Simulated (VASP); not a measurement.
# Mn (Fm-3m) in VASP: single point with HSE06

Aim: the single point of Mn with HSE06.

Program: VASP 6.6.1. These are calculated values, not measurements. Logs are shortened: lines on timing, memory, paths and dates and some standing lists are left out, and cuts for length are marked.

## (1) The cell of the first run

It takes space group Fm-3m (No. 225, cubic). The conventional cell has a = 3.546 Å, b = 3.546 Å, c = 3.546 Å, α = 90.00°, β = 90.00°, γ = 90.00°. Mn (site symmetry m-3m) has 12 Mn at 2.51 Å within 3.3 Å.

This isn't the form of Mn at room conditions, which is a 58-atom cubic cell.

## (2) Single point, HSE06

Contents of POSCAR:

```
Mn
1.0
    0.0000000000      1.7730289567      1.7730289567
    1.7730289567      0.0000000000      1.7730289567
    1.7730289567      1.7730289567      0.0000000000
Mn
1
Direct
    0.0000000000      0.0000000000      0.0000000000
```

Contents of INCAR.step1:

```
  PREC = Accurate
  ENCUT = 510
  EDIFF = 1E-5
  ISMEAR = -1
  SIGMA = 0.1
  LREAL = False
  LASPH = True
  NELM = 120
  ALGO = Normal
  ISIF = 2
  LWAVE = True
  LCHARG = False
  GGA = PE
  NBANDS = 14
  GGA_COMPAT = False
```

Contents of INCAR.step2:

```
  PREC = Accurate
  ENCUT = 510
  EDIFF = 1E-6
  ISMEAR = -1
  SIGMA = 0.1
  LREAL = False
  LASPH = True
  NELM = 120
  ALGO = Normal
  ISIF = 2
  LWAVE = False
  LCHARG = False
  GGA = PE
  LHFCALC = True
  HFSCREEN = 0.2079
  PRECFOCK = Normal
  ISTART = 1
  NBANDS = 14
  GGA_COMPAT = False
```

Contents of KPOINTS:

```
Automatic mesh
0
Gamma
  6 6 6
```

Potentials or basis: VASP PAW PBE potentials, release 64 (Mn_sv).

Started as:

```sh
$ cat potpaw_PBE.64/Mn_sv/POTCAR > POTCAR
$ cp INCAR.step1 INCAR
$ mpirun -np 1 vasp_std > vasp.out
$ cp INCAR.step2 INCAR
$ mpirun -np 1 vasp_std > vasp.out
```

OUTCAR:

```text
PREC = Accurate
   ENCUT = 510
   EDIFF = 1E-6
   ISMEAR = -1
   LREAL = False
   LASPH = True
   NELM = 120
   ISIF = 2
   GGA = PE
   LHFCALC = True
   HFSCREEN = 0.2079
   PRECFOCK = Normal
   ISTART = 1

 ion  position               nearest neighbor table
   1  0.000  0.000  0.000-

  LATTYP: Found a face centered cubic cell.
 ALAT       =     3.5460579134

  Lattice vectors:

 A1 = (   0.0000000000,   1.7730289567,   1.7730289567)
 A2 = (   1.7730289567,   0.0000000000,   1.7730289567)
 A3 = (   1.7730289567,   1.7730289567,   0.0000000000)

Analysis of symmetry for initial positions (statically):
=====================================================================
 Subroutine PRICEL returns:
 Original cell was already a primitive cell.

 Routine SETGRP: Setting up the symmetry group for a
 face centered cubic supercell.

 Subroutine GETGRP returns: Found 48 space group operations
 (whereof 48 operations were pure point group operations)
 out of a pool of 48 trial point group operations.

The static configuration has the point symmetry O_h .

Analysis of symmetry for dynamics (positions and initial velocities):
=====================================================================
 Subroutine PRICEL returns:
 Original cell was already a primitive cell.

 Routine SETGRP: Setting up the symmetry group for a
 face centered cubic supercell.

 Subroutine GETGRP returns: Found 48 space group operations
 (whereof 48 operations were pure point group operations)
 out of a pool of 48 trial point group operations.

The dynamic configuration has the point symmetry O_h .

 Subroutine INISYM returns: Found 48 space group operations
 (whereof 48 operations are pure point group operations),
 and found     1 'primitive' translations

----------------------------------------------------------------------------------------

                                     Primitive cell

  volume of cell :      11.1475

  direct lattice vectors                    reciprocal lattice vectors
     0.000000000  1.773028957  1.773028957    -0.282003291  0.282003291  0.282003291
     1.773028957  0.000000000  1.773028957     0.282003291 -0.282003291  0.282003291
     1.773028957  1.773028957  0.000000000     0.282003291  0.282003291 -0.282003291

  length of vectors
     2.507441597  2.507441597  2.507441597     0.488444027  0.488444027  0.488444027

  position of ions in fractional coordinates (direct lattice)
     0.000000000  0.000000000  0.000000000

  ion indices of the primitive-cell ions
   primitive index   ion index
                 1           1

----------------------------------------------------------------------------------------

 KPOINTS: Automatic mesh

Automatic generation of k-mesh.
 Grid dimensions read from file:
 generate k-points for:    6    6    6

 Generating k-lattice:

  Cartesian coordinates                     Fractional coordinates (reciprocal lattice)
    -0.047000548  0.047000548  0.047000548     0.166666667  0.000000000  0.000000000
     0.047000548 -0.047000548  0.047000548     0.000000000  0.166666667  0.000000000
     0.047000548  0.047000548 -0.047000548     0.000000000  0.000000000  0.166666667

  Length of vectors
     0.081407338  0.081407338  0.081407338

  Shift w.r.t. Gamma in fractional coordinates (k-lattice)
     0.000000000  0.000000000  0.000000000

 Subroutine IBZKPT returns following result:
 ===========================================

 Found     16 irreducible k-points:

 Following reciprocal coordinates:
            Coordinates               Weight
  0.000000  0.000000  0.000000      1.000000
  0.166667  0.000000  0.000000      8.000000
  0.333333  0.000000  0.000000      8.000000
  0.500000  0.000000  0.000000      4.000000
  0.166667  0.166667  0.000000      6.000000
  0.333333  0.166667  0.000000     24.000000
[... 8 lines left out ...]
 -0.333333  0.333333  0.166667     24.000000
 -0.333333  0.500000  0.166667     12.000000
   k-points           NKPTS =     16   k-points in BZ     NKDIM =    216   number of bands    NBANDS=     14
   number of dos      NEDOS =    301   number of ions     NIONS =      1
   total plane-waves  NPLWV =   5832
   dimension x,y,z NGX =    18 NGY =   18 NGZ =   18
   dimension x,y,z NGXF=    36 NGYF=   36 NGZF=   36
   ions per type =               1
   NGX,Y,Z   is equivalent  to a cutoff of  11.93, 11.93, 11.93 a.u.
   NGXF,Y,Z  is equivalent  to a cutoff of  23.87, 23.87, 23.87 a.u.
 SYSTEM =  unknown system
   PREC   = accura    normal or accurate (medium, high low for compatibility)
   ISTART =      1    job   : 0-new  1-cont  2-samecut
   ICHARG =      0    charge: 1-file 2-atom 10-const
   ISPIN  =      1    spin polarized calculation?
   LNONCOLLINEAR =      F non collinear calculations
   LSORBIT =      F    spin-orbit coupling
   LASPH  =      T    aspherical Exc in radial PAW
   ENCUT  =  510.0 eV  37.48 Ry    6.12 a.u.   4.62  4.62  4.62*2*pi/ulx,y,z
   NELM   =    120;   NELMIN=  2; NELMDL=  0     # of ELM steps
   EDIFF  = 0.1E-05   stopping-criterion for ELM
   LREAL  =      F    real-space projection
   EDIFFG = 0.1E-04   stopping-criterion for IOM
   NSW    =      0    number of steps for IOM
   IBRION =     -1    ionic relax: 0-MD 1-quasi-New 2-CG
   NFREE  =      0    steps in history (QN), initial steepest desc. (CG)
   ISIF   =      2    stress and relaxation
   ISYM   =      3    0-nonsym 1-usesym 2-fastsym
   POTIM  = 0.5000    time-step for ionic-motion
   TEBEG  =    0.0;   TEEND  =   0.0 temperature during run
   PSTRESS=    0.0 pullay stress
   NELECT =      15.0000    total number of electrons
   NUPDOWN=      -1.0000    fix difference up-down
   EMIN   =  10.00;   EMAX   =-10.00  energy-range for DOS
   EFERMI =   0.00;   METHOD = LEGACY
   ISMEAR =    -1;   SIGMA  =   0.10  broadening in eV -4-tet -1-fermi 0-gaus
   EFERMI_NEDOS =   21; number of points for ismear=-14 and -15
   IALGO  =     38    algorithm
   IMIX   =      1    mixing-type and parameters
     AMIX     =   0.40;   BMIX     =  1.00
     AMIX_MAG =   1.60;   BMIX_MAG =  1.00
  volume/ion in A,a.u.               =      11.15        75.23
  Fermi-wavevector in a.u.,A,eV,Ry     =   1.807366  3.415426 44.444405  3.266572
  Thomas-Fermi vector in A             =   2.866665
   LORBIT       =      0    0 simple, 1 ext, 2 COOP (PROOUT), +10 PAW based schemes
   GGA     = PE    functional components
   LHFCALC =     T    Hartree Fock is set to
   PRECFOCK=normal    Normal, Fast or Accurate (Low or Medium for compatibility)
   ENCUT4O =  -1.0   cutoff for four orbital integrals eV
   NKREDX  =     1    reduce k-point grid by
   NKREDY  =     1    reduce k-point grid by
   NKREDZ  =     1    reduce k-point grid by
   AEXX    =    0.2500 exact exchange contribution
   HFSCREEN=    0.2079 screening length (either q_TF or 0.3 A-1)
   HFSCREENC=   0.2079 screening length for correlation (either q_TF or 0.3 A-1)
   ENCUTFOCK=  -1.0 apply spherical cutoff to Coloumb kernel
   IVDW    =     0    specifies the selected vdW correction
   LEPSILON=     F    determine dielectric tensor
   LRPA    =     F    only Hartree local field effects (RPA)
 non-spin polarized calculation
  energy-cutoff  :      510.00
  volume of cell :       11.15
 maximum number of plane-waves:       302
  NGX = 14; NGY = 14; NGZ = 14

 number of electron      14.9999982 magnetization

 Free energy of the ion-electron system (eV)
  ---------------------------------------------------
  ext. energy  EPLUGINS =         0.00000000
  ---------------------------------------------------
  free energy    TOTEN  =       -10.95035446 eV

  energy without entropy =      -10.92869025  energy(sigma->0) =      -10.93952236

 E-fermi :  13.5205     XC(G=0): -11.3008

 val. band max:       13.2716885124   @ k =   0.5000   0.0000   0.0000
 cond. band min:      13.6774732489   @ k =   0.3333   0.3333   0.0000
 fundamental gap:      0.4057847365
 Fermi energy:        13.5205113313

 k-point     1 :       0.0000    0.0000    0.0000
  band No.  band energies     occupation
      1     -71.7607      2.00000
      2     -38.3520      2.00000
      3     -38.3520      2.00000
      4     -38.3520      2.00000
      5       3.7845      2.00000
      6      11.0598      2.00000
      7      11.0598      2.00000
      8      11.0598      2.00000
      9      14.7087      0.00001
     10      14.7087      0.00001
     11      35.5003      0.00000
     12      41.2089      0.00000
     13      41.2089      0.00000
     14      41.2089      0.00000

 k-point     2 :       0.1667    0.0000    0.0000
  band No.  band energies     occupation
      1     -71.7231      2.00000
      2     -38.5561      2.00000
      3     -38.3797      2.00000
      4     -38.3797      2.00000
      5       4.9910      2.00000
      6      10.6777      2.00000
      7      11.4443      2.00000
      8      11.4443      2.00000
      9      14.5116      0.00010
     10      14.5116      0.00010
     11      33.7173      0.00000
     12      36.8574      0.00000
     13      41.0968      0.00000
     14      41.0968      0.00000

 k-point     3 :       0.3333    0.0000    0.0000
  band No.  band energies     occupation
      1     -71.6472      2.00000
      2     -38.9538      2.00000
      3     -38.4311      2.00000
      4     -38.4311      2.00000
      5       7.1915      2.00000
      6      11.1182      2.00000
      7      11.6818      2.00000
      8      11.6818      2.00000
      9      14.8295      0.00000
     10      14.8295      0.00000
     11      26.8294      0.00000
     12      35.2282      0.00000
     13      40.6652      0.00000
     14      40.6652      0.00000
[... 188 lines left out ...]
 k-point    15 :      -0.3333    0.3333    0.1667
  band No.  band energies     occupation
      1     -71.5724      2.00000
      2     -38.9606      2.00000
      3     -38.7607      2.00000
      4     -38.5695      2.00000
      5       9.4151      2.00000
      6       9.9061      2.00000
      7      10.4998      2.00000
      8      13.7713      0.15062
      9      14.9199      0.00000
     10      20.8734      0.00000
     11      22.9705      0.00000
     12      29.2849      0.00000
     13      30.4769      0.00000
     14      41.4222      0.00000

 k-point    16 :      -0.3333    0.5000    0.1667
  band No.  band energies     occupation
      1     -71.5603      2.00000
      2     -38.9735      2.00000
      3     -38.7462      2.00000
      4     -38.6431      2.00000
      5       8.9722      2.00000
      6       8.9977      2.00000
      7      11.6063      2.00000
      8      14.8547      0.00000
      9      15.0822      0.00000
     10      20.9983      0.00000
     11      26.1697      0.00000
     12      26.3173      0.00000
     13      28.0497      0.00000
     14      40.3015      0.00000

------------------------ aborting loop because EDIFF is reached ----------------------------------------

  FORCE on cell =-STRESS in cart. coord.  units (eV):
  Direction    XX          YY          ZZ          XY          YZ          ZX
  --------------------------------------------------------------------------------------
  -------------------------------------------------------------------------------------
  Total       -1.7823935     -1.7823935     -1.7823935      0.0000000      0.0000000      0.0000000
  in kB     -256.1749621   -256.1749621   -256.1749621      0.0000000      0.0000000      0.0000000
  external PRESSURE =    -256.1749621 kB  Pullay stress =       0.0000000 kB

 VOLUME and BASIS-vectors are now :
 -----------------------------------------------------------------------------
  energy-cutoff  :      510.00
  volume of cell :       11.15
      direct lattice vectors                 reciprocal lattice vectors
     0.000000000  1.773028957  1.773028957    -0.282003291  0.282003291  0.282003291
     1.773028957  0.000000000  1.773028957     0.282003291 -0.282003291  0.282003291
     1.773028957  1.773028957  0.000000000     0.282003291  0.282003291 -0.282003291

 POSITION                                       TOTAL-FORCE (eV/Angst)
 -----------------------------------------------------------------------------------
      0.00000      0.00000      0.00000        -0.000000      0.000000      0.000000
 -----------------------------------------------------------------------------------
    total drift:                               -0.000026     -0.000037     -0.000038

  FREE ENERGIE OF THE ION-ELECTRON SYSTEM (eV)
  ---------------------------------------------------
  free  energy   TOTEN  =       -10.9503544605 eV

  energy  without entropy=      -10.9286902503  energy(sigma->0) =      -10.93952236
```

Run time: 9.9 min. Hardware: 1 thread of Intel Xeon Platinum 8259CL at 2.50GHz (Skylake/Cascade Lake), shared host; peak memory 0.22 GiB.

Results:

| Quantity | Value |
| --- | --- |
| Free energy | -10.9504 eV |
| Pressure | -25.6 GPa |
| Band gap on the k mesh | zero (an odd number of electrons rules out a gap without spin polarisation) |

Caveat: the k points lie up to 0.51 Å⁻¹ apart, too coarse for converged energies and pressures of a metal; the PAW data sets were made with another functional, which shifts forces and pressure a little; the run has no spin polarisation.

The gap in the log of VASP goes by the Fermi energy; the results here count the filled bands.